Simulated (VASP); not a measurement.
Input of a VASP 6.6.1 run:

Contents of INCAR:

```
SYSTEM = Al64O
PREC = Accurate
ENCUT = 520
EDIFF = 1E-6
ISMEAR = 1
SIGMA = 0.1
LREAL = Auto
LASPH = .True.
NELM = 60
ALGO = Normal
ISIF = 2
LWAVE = .False.
LCHARG = .True.
GGA = PE
LELF = .True.
LVHAR = .True.
NBANDS = 137
LUSENCCL = .False.
```

The input KPOINTS:

```
regular mesh
0
Gamma
  2 2 2
  0 0 0
```

File POSCAR:

```
Al64O
1.0
    0.0000000000      8.0778592000      8.0778592000
    8.0778592000      0.0000000000      8.0778592000
    8.0778592000      8.0778592000      0.0000000000
Al O
64 1
Direct
    0.0006081438      0.0019358471     -0.0016242546
   -0.0004889290      0.0032651597      0.2464787329
   -0.0004399062      0.0022380311      0.4987479232
   -0.0004899813      0.0032633646      0.7500359749
    0.0023897421      0.2532468008     -0.0041821724
    0.0004865150      0.2504427163      0.2499172058
    0.0004854628      0.2504404261      0.4984492055
    0.0023878232      0.2532481007      0.7478413959
    0.0001424882      0.5037899150     -0.0016234499
   -0.0009249976      0.4999000230      0.2501577398
    0.0001392696      0.5037889247      0.4969887319
   -0.0022203284      0.5105978450      0.7454499207
   -0.0014597927      0.7524114805      0.0018512331
   -0.0014592975      0.7524118519      0.2464882032
   -0.0077912351      0.7589142554      0.4926968150
   -0.0077883259      0.7589096131      0.7554699641
    0.2507562276     -0.0046775388      0.0031813503
    0.2494641773     -0.0021382522      0.2514311589
    0.2494626918     -0.0021336718      0.5005355256
    0.2507568466     -0.0046801385      0.7500349226
    0.2515146587      0.2447672027      0.0026311427
    0.2501142877      0.2470064098      0.2510874416
    0.2515116877      0.2447738876      0.5003813387
    0.2571454823      0.2351688675      0.7534920886
    0.2499843028      0.5005522998      0.0052999191
    0.2499880166      0.5005498239      0.2434641347
    0.2661495387      0.4930426987      0.4739960682
    0.2661925576      0.4930223344      0.7661147399
    0.2505931893      0.7510554900     -0.0011790872
    0.2478846128      0.7499015333      0.2511633280
    0.2460248379      0.7500966345      0.5015877226
    0.2478838700      0.7498981908      0.7503484339
    0.5004599486     -0.0019549734      0.0012253247
    0.4977186901     -0.0004166327      0.2509939143
    0.5004626102     -0.0019572636      0.4995633620
    0.5036104120     -0.0060528413      0.7508687450
    0.5007881915      0.2502045963      0.0005327525
    0.5007884391      0.2502037297      0.2477639744
    0.5041501590      0.2461762394      0.4992007041
    0.5041484878      0.2461756823      0.7497678964
    0.5028268505      0.5001882801     -0.0018594654
    0.5078339939      0.4996595509      0.2434161640
    0.5120923623      0.4978576502      0.4946764856
    0.5078486637      0.4996581272      0.7483859090
    0.4993254277      0.7494690549     -0.0005608540
    0.4984137381      0.7491352412      0.2505506657
    0.4984153475      0.7491332605      0.5011971489
    0.4993228280      0.7494689311      0.7510618036
    0.7497191830      0.0016561319     -0.0010198247
    0.7497220303      0.0016531608      0.2489345197
    0.7490256206      0.0008038640      0.4994373385
    0.7490291487      0.0008003358      0.7500259475
    0.7506357006      0.2521006432     -0.0017237859
    0.7522191647      0.2494756903      0.2479663795
    0.7555803894      0.2479587661      0.4978782002
    0.7522176792      0.2494781662      0.7496315979
    0.7518368852      0.5012692596     -0.0023397907
    0.7537067494      0.4996307685      0.2468651595
    0.7537045830      0.4996314494      0.4990926928
    0.7518419608      0.5012677740      0.7485257356
    0.7461124725      0.7513311819      0.0026054552
    0.7484814170      0.7493498401      0.2507319637
    0.7461111726      0.7513292631      0.4992426706
    0.7494661457      0.7509119495      0.7494574800
    0.1941968115      0.4868822794      0.6591031569
```

Potentials or basis: VASP PAW PBE potentials, release 64 (Al, O).

Launch:

```console
$ cat potpaw_PBE.64/Al/POTCAR potpaw_PBE.64/O/POTCAR > POTCAR
$ mpirun -np 1 vasp_std > vasp.out
```

**Question.** Estimate the band gap on the k mesh.

**Answer.** Zero (bands 99 and 100 overlap by 0.84 eV).

**Question.** Estimate the pressure.

**Answer.** 0.9 GPa.

**Question.** Predict the largest force.

**Answer.** 1.266 eV/Å.

Forces on the atoms (eV/Å):
```
Al   0.004 -0.006 -0.005
Al  -0.002  0.022 -0.005
Al   0.035 -0.037  0.039
Al  -0.022  0.003 -0.004
Al  -0.013 -0.008  0.001
Al  -0.004  0.007 -0.001
Al  -0.009  0.006 -0.001
Al   0.005  0.013  0.002
Al   0.036  0.014 -0.003
Al  -0.006  0.004  0.014
Al  -0.014 -0.038 -0.004
Al   0.078 -0.079 -0.160
Al  -0.012 -0.006  0.016
Al   0.005  0.011  0.015
Al  -0.016  0.101  0.023
Al  -0.102  0.016  0.024
Al  -0.010 -0.003  0.013
Al  -0.008 -0.007  0.014
Al   0.007  0.008  0.013
Al   0.003  0.009  0.011
Al   0.002 -0.027  0.053
Al   0.004 -0.003  0.008
Al   0.027 -0.003  0.054
Al   0.042 -0.039  0.104
Al  -0.014 -0.010  0.012
Al   0.010  0.013  0.012
Al   0.117 -0.043  0.165
Al   0.042 -0.121  0.164
Al  -0.007  0.008  0.002
Al  -0.008 -0.004  0.043
Al   0.000 -0.003  0.229
Al   0.005  0.008  0.042
Al   0.001 -0.002  0.003
Al  -0.002  0.002  0.021
Al   0.001  0.000  0.002
Al   0.009 -0.009  0.012
Al  -0.001  0.006  0.020
Al  -0.005  0.004  0.019
Al  -0.006 -0.018  0.010
Al   0.018  0.006  0.009
Al   0.007 -0.009  0.005
Al  -0.006 -0.011  0.014
Al   0.103 -0.104 -0.054
Al   0.014  0.007  0.013
Al  -0.006  0.001  0.004
Al  -0.016 -0.011  0.058
Al   0.012  0.018  0.058
Al  -0.002  0.006  0.003
Al   0.003  0.012  0.027
Al  -0.011 -0.003  0.027
Al  -0.008  0.012  0.001
Al  -0.012  0.008  0.000
Al  -0.008  0.006 -0.015
Al   0.003  0.003  0.004
Al   0.028 -0.029  0.017
Al  -0.004 -0.002  0.004
Al   0.017 -0.005 -0.001
Al   0.026  0.006 -0.021
Al  -0.006 -0.026 -0.020
Al   0.004 -0.017 -0.002
Al  -0.010 -0.007  0.013
Al   0.001  0.000  0.022
Al   0.008  0.012  0.014
Al   0.024 -0.021  0.003
O   -0.354  0.358 -1.162
```

The PBE single point behind this (65 atoms in its input) needed 6.5 min on one NVIDIA H100 GPU, with one MPI rank of AMD EPYC 7R13 (Zen 3). The host and GPU were shared, so the time is rough.
